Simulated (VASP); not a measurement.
Set up this calculation in VASP 6.6.1, as the native input.

```yaml
Task: single point
Functional: PBE
Potentials_or_basis: VASP PAW PBE potentials, release 64 (Al, O, Co)
Cutoff: 520 eV
k_mesh: 1 × 1 × 1, shifted
Occupations: fermi-dirac, width 0.01 eV
Spin: no spin polarisation
Dipole_correction: no
Further_INCAR_settings: LREAL = Auto; ALGO = Normal; EDIFF = 1e-06; NBANDS = 126
```

The structure of Al16CoO24 (a cell with a defect) lies in POSCAR:

```
Al16CoO24
1.0
    2.4039417622      1.3879164235      4.3742070937
   -4.8078835245      2.7758328471      8.7484141875
    0.0000000000     -5.5516656942      8.7484141875
Al O Co
16 24 1
Direct
    0.6437936175      0.3201603092      0.3334917998
    0.8486369310      0.4287872887      0.4326084360
    0.1536109207      0.0764274760      0.0717452482
    0.3686216925      0.1692868394      0.1872966767
    0.6508113703      0.3169296950      0.8158691372
    0.8395004889      0.4255315550      0.9095333908
    0.1464450000      0.0728705177      0.5779760204
    0.3519004921      0.1740937191      0.6794814790
    0.6469589251      0.8260197505      0.3252030155
    0.8519773521      0.9266150145      0.4278503356
    0.1434156785      0.5861383598      0.0824648001
    0.3536767709      0.6798508833      0.1804750855
    0.6460438551      0.8250286092      0.8238789246
    0.8482254439      0.9266920335      0.9269911941
    0.1418934142      0.5770494733      0.5709985236
    0.3475341050      0.6790618694      0.6723985713
    0.4436432974      0.0252696449      0.3812122476
    0.9401188269      0.1243977148      0.2817390486
    0.0531202532      0.3719589934      0.2496116712
    0.7585752227      0.2191691223      0.0249717139
    0.2479567163      0.2757721007      0.4782531228
    0.5476951029      0.4728689102      0.1322914671
    0.4466022885      0.0215075985      0.8754582568
    0.9518092291      0.1192512290      0.7788572163
    0.0368267002      0.3810361680      0.7101368682
    0.7431496856      0.2204384214      0.5366216425
    0.2733341433      0.2714178899      0.9213708489
    0.5455407543      0.4771836200      0.6234606083
    0.4409774555      0.5294739093      0.3769280506
    0.9396196186      0.6296941269      0.2822857820
    0.0539915157      0.8787067786      0.2226822017
    0.7422321360      0.7292702653      0.0322034682
    0.2503841054      0.7804661216      0.4697864598
    0.5537825565      0.9771917772      0.1250851150
    0.4408750125      0.5331909254      0.8709805775
    0.9330095636      0.6311693005      0.7710323640
    0.0573454631      0.8733170336      0.7231745791
    0.7465400719      0.7244326699      0.5266652220
    0.2475974808      0.7796002952      0.9749278109
    0.5568019194      0.9711611365      0.6257978996
    1.0877662031      0.4139844270      0.0383856457
```

One way to write it, as run:

INCAR

```
  PREC = Accurate
  ENCUT = 520
  EDIFF = 1E-6
  ISMEAR = -1
  SIGMA = 0.01
  LREAL = Auto
  LASPH = T
  NELM = 120
  ALGO = Normal
  ISIF = 2
  LWAVE = F
  LCHARG = F
  GGA = PE
  NBANDS = 126
  GGA_COMPAT = F
```

KPOINTS

```
Automatic mesh
0
Gamma
  1 1 1
  0.25 0.25 0.25
```

Potentials or basis: VASP PAW PBE potentials, release 64 (Al, O, Co).

Command:

```sh
$ cat potpaw_PBE.64/Al/POTCAR potpaw_PBE.64/O/POTCAR potpaw_PBE.64/Co/POTCAR > POTCAR
$ mpirun -np 1 vasp_std > vasp.out
```

Results of the run:

```
Pressure               : 8.8 GPa
Largest force          : 0.037 eV/Å
Band gap on the k mesh : zero (an odd number of electrons rules out a gap without spin polarisation)
```

Caveat: the k points lie up to 1.22 Å⁻¹ apart, too coarse for converged energies and pressures of a metal; an odd number of electrons without spin polarisation forces a metal; a magnetic or distorted state may lie lower; the run has no spin polarisation; semilocal functionals often make such compounds metallic where correlation or magnetic order opens a gap, which also shifts bond lengths.

Run time: 2.8 min on 1 thread of Intel Xeon 8481C (shared host), peak memory 0.55 GiB.
